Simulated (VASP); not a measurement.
A run of VASP 6.6.1 is set up as follows.

The input INCAR:

```
ALGO     = Normal         # electronic algorithm
EDIFF    = 1E-6           # SCF threshold, eV
ENCUT    = 1340           # plane-wave cutoff, eV
GGA_COMPAT= F            
ISIF     = 2              # what is computed and relaxed
ISMEAR   = 0              # smearing method
LASPH    = T              # aspherical terms in the spheres
LCHARG   = F              # write CHGCAR
LREAL    = F              # projectors in reciprocal space
LWAVE    = F              # write WAVECAR
NBANDS   = 15             # bands
NELM     = 120            # most SCF steps
PREC     = Accurate       # precision mode
SIGMA    = 0.02           # smearing width, eV
```

KPOINTS

```
k-points
0
Gamma
  8 8 8
```

POSCAR

```
CaO
1.0
    0.0000000000      2.3299499797      2.3299499797
    2.3299499797      0.0000000000      2.3299499797
    2.3299499797      2.3299499797      0.0000000000
Ca O
1 1
Direct
    0.0000000000      0.0000000000      0.0000000000
    0.5000000000      0.5000000000      0.5000000000
```

Potentials or basis: VASP PAW LDA potentials, release 64 (Ca_sv, O_h).

The run is started by

```console
$ cat potpaw_LDA.64/Ca_sv/POTCAR potpaw_LDA.64/O_h/POTCAR > POTCAR
$ mpirun -np 1 vasp_std > vasp.out
```

Q: What does it give for the band gap on the k mesh?

A: 3.40 eV (least direct gap 3.74 eV).

Q: Estimate the pressure.

A: 5.3 GPa.

Caveat: the cell stands under pressure. A k mesh can miss the band edges.

Timing: the LDA single point behind this (2 atoms in its input) took 40 s of wall time on one MPI rank of Intel Xeon Platinum 8259CL (Skylake/Cascade Lake). The host was shared with other jobs.
